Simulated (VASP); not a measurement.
# Ag (I4/mmm) in VASP: a series of runs

Runs on Ag. Level: r2SCAN. Tasks: single point.

Program: VASP 6.6.1. These are calculated values, not measurements. Logs are shortened: lines on timing, memory, paths and dates and some standing lists are left out, and cuts for length are marked.

## (1) The cell of the first run

It takes space group I4/mmm (No. 139, tetragonal). Conventional cell: a = 2.889 Å, b = 2.889 Å, c = 3.882 Å, α = 90.00°, β = 90.00°, γ = 90.00°. Within 3.7 Å of Ag (site symmetry 4/mmm) lie 12 Ag at 2.82 to 2.89 Å.

## (2) Single point, r2SCAN (strain +0.000 along x and y, -0.050 along z)

POSCAR

```
Ag
1.0
    0.0000000000      2.0431000000      1.9409450000
    2.0431000000      0.0000000000      1.9409450000
    2.0431000000      2.0431000000      0.0000000000
Ag
1
Direct
    0.0000000000      0.0000000000      0.0000000000
```

INCAR.step1

```
PREC = Accurate
ENCUT = 520
ISMEAR = 0
SIGMA = 0.15
LREAL = F
LASPH = T
NELM = 60
NBANDS = 12
GGA = PE
ALGO = Normal
EDIFF = 1E-4
LWAVE = T
LCHARG = F
```

INCAR.step2

```
PREC = Accurate
ENCUT = 520
EDIFF = 1E-6
ISMEAR = 0
SIGMA = 0.15
LREAL = F
LASPH = T
NELM = 60
ALGO = Normal
ISIF = 2
LWAVE = F
LCHARG = F
METAGGA = R2SCAN
LMIXTAU = T
NBANDS = 12
ISTART = 1
```

KPOINTS

```
Automatic mesh
0
Gamma
  20 20 20
```

Potentials or basis: VASP PAW PBE potentials, release 64 (Ag).

Command:

```sh
$ cat potpaw_PBE.64/Ag/POTCAR > POTCAR
$ cp INCAR.step1 INCAR
$ mpirun -np 1 vasp_std > vasp.out
$ cp INCAR.step2 INCAR
$ mpirun -np 1 vasp_std > vasp.out
```

OUTCAR:

```text
PREC = Accurate
   ENCUT = 520
   EDIFF = 1E-6
   ISMEAR = 0
   LREAL = F
   LASPH = T
   NELM = 60
   ISIF = 2
   METAGGA = R2SCAN
   ISTART = 1

 ion  position               nearest neighbor table
   1  0.000  0.000  0.000-

  LATTYP: Found a body centered tetragonal cell.
 ALAT       =     2.8893797293
 C/A-ratio  =     1.3435028843

  Lattice vectors:

 A1 = (   0.0000000000,  -2.0431000000,  -1.9409450000)
 A2 = (   0.0000000000,   2.0431000000,  -1.9409450000)
 A3 = (   2.0431000000,   0.0000000000,   1.9409450000)

Analysis of symmetry for initial positions (statically):
=====================================================================
 Subroutine PRICEL returns:
 Original cell was already a primitive cell.

 Routine SETGRP: Setting up the symmetry group for a
 body centered tetragonal supercell.

 Subroutine GETGRP returns: Found 16 space group operations
 (whereof 16 operations were pure point group operations)
 out of a pool of 16 trial point group operations.

The static configuration has the point symmetry D_4h.

Analysis of symmetry for dynamics (positions and initial velocities):
=====================================================================
 Subroutine PRICEL returns:
 Original cell was already a primitive cell.

 Routine SETGRP: Setting up the symmetry group for a
 body centered tetragonal supercell.

 Subroutine GETGRP returns: Found 16 space group operations
 (whereof 16 operations were pure point group operations)
 out of a pool of 16 trial point group operations.

The dynamic configuration has the point symmetry D_4h.

 Subroutine INISYM returns: Found 16 space group operations
 (whereof 16 operations are pure point group operations),
 and found     1 'primitive' translations

----------------------------------------------------------------------------------------

                                     Primitive cell

  volume of cell :      16.2040

  direct lattice vectors                    reciprocal lattice vectors
     0.000000000  2.043100000  1.940945000    -0.244726151  0.244726151  0.257606475
     2.043100000  0.000000000  1.940945000     0.244726151 -0.244726151  0.257606475
     2.043100000  2.043100000  0.000000000     0.244726151  0.244726151 -0.257606475

  length of vectors
     2.818071167  2.818071167  2.889379729     0.431442782  0.431442782  0.431442782

  position of ions in fractional coordinates (direct lattice)
     0.000000000  0.000000000  0.000000000

  ion indices of the primitive-cell ions
[... 77 lines left out ...]
   NSW    =      0    number of steps for IOM
   IBRION =     -1    ionic relax: 0-MD 1-quasi-New 2-CG
   NFREE  =      0    steps in history (QN), initial steepest desc. (CG)
   ISIF   =      2    stress and relaxation
   ISYM   =      2    0-nonsym 1-usesym 2-fastsym
   POTIM  = 0.5000    time-step for ionic-motion
   TEBEG  =    0.0;   TEEND  =   0.0 temperature during run
   PSTRESS=    0.0 pullay stress
   NELECT =      11.0000    total number of electrons
   NUPDOWN=      -1.0000    fix difference up-down
   EMIN   =  10.00;   EMAX   =-10.00  energy-range for DOS
   EFERMI =   0.00;   METHOD = LEGACY
   ISMEAR =     0;   SIGMA  =   0.15  broadening in eV -4-tet -1-fermi 0-gaus
   EFERMI_NEDOS =   21; number of points for ismear=-14 and -15
   IALGO  =     38    algorithm
   IMIX   =      4    mixing-type and parameters
     AMIX     =   0.40;   BMIX     =  1.00
     AMIX_MAG =   1.60;   BMIX_MAG =  1.00
  volume/ion in A,a.u.               =      16.20       109.35
  Fermi-wavevector in a.u.,A,eV,Ry     =   1.438793  2.718924 28.165754  2.070125
  Thomas-Fermi vector in A             =   2.557720
   LORBIT       =      0    0 simple, 1 ext, 2 COOP (PROOUT), +10 PAW based schemes
   METAGGA = R2SCAN    functional components
   LHFCALC =     F    Hartree Fock is set to
   AEXX    =    0.0000 exact exchange contribution
   IVDW    =     0    specifies the selected vdW correction
   LEPSILON=     F    determine dielectric tensor
   LRPA    =     F    only Hartree local field effects (RPA)
 non-spin polarized calculation
 Gauss-broadening in eV      SIGMA  =   0.15
  energy-cutoff  :      520.00
  volume of cell :       16.20
 maximum number of plane-waves:       453
 NGX is ok and might be reduce to    24

 number of electron      11.0000003 magnetization

 Free energy of the ion-electron system (eV)
  ---------------------------------------------------
  ext. energy  EPLUGINS =         0.00000000
  ---------------------------------------------------
  free energy    TOTEN  =       -21.33063411 eV

  energy without entropy =      -21.32847194  energy(sigma->0) =      -21.32955303

 E-fermi :   9.1850     XC(G=0): -13.3281

 val. band max:        9.1696288947   @ k =  -0.3000   0.2000   0.1500
 cond. band min:       9.1919535959   @ k =   0.5000   0.1500   0.0500
 fundamental gap:      0.0223247012
 Fermi energy:         9.1849544167

 k-point     1 :       0.0000    0.0000    0.0000
  band No.  band energies     occupation
      1       0.7975      2.00000
      2       3.7152      2.00000
      3       3.7152      2.00000
      4       4.0529      2.00000
      5       4.7780      2.00000
      6       5.1333      2.00000
      7      25.9723      0.00000
      8      29.7074      0.00000
      9      29.7074      0.00000
     10      30.5546      0.00000
     11      35.0603      0.00000
     12      36.0525      0.00000
[... 331 lines left out ...]
 k-point    24 :      -0.3500    0.0500    0.0000
  band No.  band energies     occupation
      1       2.2599      2.00000
      2       3.7595      2.00000
      3       4.0329      2.00000
      4       5.3217      2.00000
      5       5.4972      2.00000
      6       6.5769      2.00000
      7      16.6588      0.00000
      8      25.6670      0.00000
      9      28.3529      0.00000
     10      29.1765      0.00000
     11      32.8149      0.00000
     12      33.6413      0.00000

 [... further k-points ...]
[... 5 lines left out ...]
  --------------------------------------------------------------------------------------
  -------------------------------------------------------------------------------------
  Total        0.7787562      0.7787562      0.9885785      0.0000000      0.0000000      0.0000000
  in kB       76.9998016     76.9998016     97.7460642      0.0000000      0.0000000      0.0000000
  external PRESSURE =      83.9152225 kB  Pullay stress =       0.0000000 kB

 VOLUME and BASIS-vectors are now :
 -----------------------------------------------------------------------------
  energy-cutoff  :      520.00
  volume of cell :       16.20
      direct lattice vectors                 reciprocal lattice vectors
     0.000000000  2.043100000  1.940945000    -0.244726151  0.244726151  0.257606475
     2.043100000  0.000000000  1.940945000     0.244726151 -0.244726151  0.257606475
     2.043100000  2.043100000  0.000000000     0.244726151  0.244726151 -0.257606475

 POSITION                                       TOTAL-FORCE (eV/Angst)
 -----------------------------------------------------------------------------------
      0.00000      0.00000      0.00000         0.000000      0.000000      0.000000
 -----------------------------------------------------------------------------------
    total drift:                               -0.000000      0.000000     -0.000000

  FREE ENERGIE OF THE ION-ELECTRON SYSTEM (eV)
  ---------------------------------------------------
  free  energy   TOTEN  =       -21.3306341109 eV

  energy  without entropy=      -21.3284719416  energy(sigma->0) =      -21.32955303
```

OUTCAR.step1:

```text
PREC = Accurate
   ENCUT = 520
   ISMEAR = 0
   LREAL = F
   LASPH = T
[... 577 lines left out ...]

 POSITION                                       TOTAL-FORCE (eV/Angst)
 -----------------------------------------------------------------------------------
      0.00000      0.00000      0.00000        -0.000000      0.000000      0.000000
 -----------------------------------------------------------------------------------
    total drift:                                0.000000      0.000000     -0.000000

  FREE ENERGIE OF THE ION-ELECTRON SYSTEM (eV)
  ---------------------------------------------------
  free  energy   TOTEN  =        -2.6652484381 eV

  energy  without entropy=       -2.6628665141  energy(sigma->0) =       -2.66405748
```

Run time: 2 min. Hardware: 1 thread of Intel Xeon 6975P-C (Granite Rapids), shared host; peak memory 0.24 GiB.

What came out:

```
Free energy            : -21.3306 eV
Pressure               : 8.4 GPa
Band gap on the k mesh : zero (an odd number of electrons rules out a gap without spin polarisation)
```

Levels at points of the mesh, in eV from the Fermi level:
| k point | band 4 | band 5 | band 6 | band 7 | band 8 | band 9 |
| --- | --- | --- | --- | --- | --- | --- |
| (0.00, 0.00, 0.00) | -5.13 | -4.41 | -4.05 | 16.79 | 20.52 | 20.52 |
| (0.50, 0.00, 0.00) | -3.41 | -3.24 | -0.50 | 4.00 | 15.86 | 18.55 |
| (0.50, 0.50, 0.00) | -3.07 | -3.07 | 2.32 | 8.29 | 10.75 | 10.75 |
| (0.50, 0.00, 0.50) | -3.23 | -2.98 | 1.34 | 6.93 | 11.68 | 11.82 |

Caveat: the cell differs from its parent crystal (strain +0.000 along x and y, -0.050 along z); the cell stands under pressure; the PAW data sets were made with another functional, which shifts forces and pressure a little.

## (3) Single point, r2SCAN (strain +0.025 along x and y, -0.050 along z)

POSCAR

```
Ag
1.0
    0.0000000000      2.0941775000      1.9409450000
    2.0941775000      0.0000000000      1.9409450000
    2.0941775000      2.0941775000      0.0000000000
Ag
1
Direct
    0.0000000000      0.0000000000      0.0000000000
```

INCAR.step1, as its differences from that of step 2:

```diff
@@ -6,3 +6,3 @@
 LASPH = T
-NELM = 60
+NELM = 80
 NBANDS = 12
```

INCAR.step2, as its differences from that of step 2:

```diff
@@ -2,3 +2,3 @@
 ENCUT = 520
-EDIFF = 1E-6
+EDIFF = 1E-7
 ISMEAR = 0
@@ -7,3 +7,3 @@
 LASPH = T
-NELM = 60
+NELM = 80
 ALGO = Normal
```

KPOINTS

```
regular mesh
0
Gamma
  20 20 20
```

Potentials or basis: VASP PAW PBE potentials, release 64 (Ag).

Command:

```sh
$ cat potpaw_PBE.64/Ag/POTCAR > POTCAR
$ cp INCAR.step1 INCAR
$ mpirun -np 1 vasp_std > vasp.out
$ cp INCAR.step2 INCAR
$ mpirun -np 1 vasp_std > vasp.out
```

Wall time 2.4 min (1 thread of Intel Xeon 6975P-C (Granite Rapids), shared host); peak memory 0.25 GiB.

The run converged. Its results:

```yaml
Free_energy: -21.3528 eV
Pressure: 1.9 GPa
Band_gap_on_the_k_mesh: zero (an odd number of electrons rules out a gap without spin polarisation)
```

Stress tensor (GPa, compression positive):
```
1.18 0.00 0.00
0.00 1.18 0.00
0.00 0.00 3.45
```

Levels at points of the mesh, in eV from the Fermi level:
| k point | band 4 | band 5 | band 6 | band 7 | band 8 | band 9 |
| --- | --- | --- | --- | --- | --- | --- |
| (0.00, 0.00, 0.00) | -4.86 | -4.38 | -3.91 | 16.72 | 20.03 | 20.03 |
| (0.50, 0.00, 0.00) | -3.43 | -3.19 | -0.35 | 3.72 | 15.60 | 17.72 |
| (0.50, 0.50, 0.00) | -3.07 | -3.07 | 2.67 | 8.30 | 10.20 | 10.20 |
| (0.50, 0.00, 0.50) | -3.28 | -2.95 | 1.26 | 6.33 | 11.57 | 11.72 |

Caveat: the cell differs from its parent crystal (strain +0.025 along x and y, -0.050 along z); the PAW data sets were made with another functional, which shifts forces and pressure a little.

The gap in the log of VASP goes by the Fermi energy; the results here count the filled bands.